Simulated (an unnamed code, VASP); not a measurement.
# One calculation of BeAs3, two programs

INCAR

```
SYSTEM = BeAs3
PREC = Accurate
ENCUT = 600
EDIFF = 1E-6
ISMEAR = 0
SIGMA = 0.1
LREAL = .False.
LASPH = .True.
NELM = 80
ALGO = Normal
ISIF = 3
LWAVE = .False.
LCHARG = .False.
GGA = PE
IBRION = 2
NSW = 90
EDIFFG = -0.04
```

Contents of KPOINTS:

```
regular mesh
0
Gamma
  3 3 4
  0 0 0
```

POSCAR

```
BeAs3
1.0
    5.8890849469      0.0000000000      0.0000000000
   -2.9445424734      5.1000971690      0.0000000000
    0.0000000000      0.0000000000      4.7268993104
Be As
2 6
Direct
    0.3333333333      0.6666666667      0.2500000000
    0.6666666667      0.3333333333      0.7500000000
    0.8330000000      0.6660000000      0.2500000000
    0.1670000000      0.8330000000      0.7500000000
    0.3340000000      0.1670000000      0.2500000000
    0.1670000000      0.3340000000      0.7500000000
    0.8330000000      0.1670000000      0.2500000000
    0.6660000000      0.8330000000      0.7500000000
```

Input for the unnamed code:

```yaml
crystal:
  lattice:
    - [5.8890849469, 0.0, 0.0]
    - [-2.9445424734, 5.100097169, 0.0]
    - [0.0, 0.0, 4.7268993104]
  atoms:
    - { symbol: Be, position: [0.3333333333, 0.6666666667, 0.25] }
    - { symbol: Be, position: [0.6666666667, 0.3333333333, 0.75] }
    - { symbol: As, position: [0.833, 0.666, 0.25] }
    - { symbol: As, position: [0.167, 0.833, 0.75] }
    - { symbol: As, position: [0.334, 0.167, 0.25] }
    - { symbol: As, position: [0.167, 0.334, 0.75] }
    - { symbol: As, position: [0.833, 0.167, 0.25] }
    - { symbol: As, position: [0.666, 0.833, 0.75] }
basis:
  ecutwfc: 420
kpoints:
  mp_grid: { grid: [3, 3, 4] }
hamiltonian:
  xc: pbe
scf:
  occupations: { method: gaussian, width: 0.1 }
  lower_state_search: "off"
output:
  forces: true
  stress: true
  eigenvalues: true
relax:
  adjacent_minimum: "off"
  f_tol: 0.04
  max_steps: 70
  cell: { stress_tol: 0.4 }
```

Alike in both runs: task relaxation of cell and atoms; functional PBE; k mesh 3 × 3 × 4; occupations gaussian, width 0.1 eV; no spin polarisation.

|  | VASP | unnamed code |
| --- | --- | --- |
| version | VASP 6.6.1 | unnamed code |
| potentials or method | VASP PAW PBE potentials, release 64 (Be, As), cutoff 600 eV | scalar-relativistic, plane waves, PAW |
| valence electrons in the cell | 34 | 94 |

The unnamed code gave:

```
gap on the k mesh at the Fermi level, each at its own relaxed structure (eV) : none
relaxed volume (Å³/atom)                                                     : 26.47
relaxed cell length with the largest relative difference (Å)                 : 8.269
```

Q: Which values does VASP return?

A: gap on the k mesh at the Fermi level, each at its own relaxed structure (eV): none; relaxed volume (Å³/atom): 26.57; relaxed cell length with the largest relative difference (Å): 8.286.

A gap of «none» marks a metal or a gap that the smearing closes. VASP's potentials hold 34 valence electrons a cell and the unnamed code's 94, so a difference there can come from the potentials and not from the codes.

The k mesh is coarse, so the values compare programs but aren't converged. Noted on VASP's run: the volume moved by over 15 %.

Time and hardware:

- unnamed code: 145 s of wall time on 1 thread of an Arm Neoverse V2, started by `dft run input.yaml --threads 1 --pin off --max-ram 2560MiB --backend cpu --events-out ev --progress --plain --runs-dir out`.

Each time is that of a single run on a host shared with other jobs, which can slow it. The unnamed code's time covers its whole relaxation, of 25 steps. The unnamed code was a development build. These times show the scale of the cost.
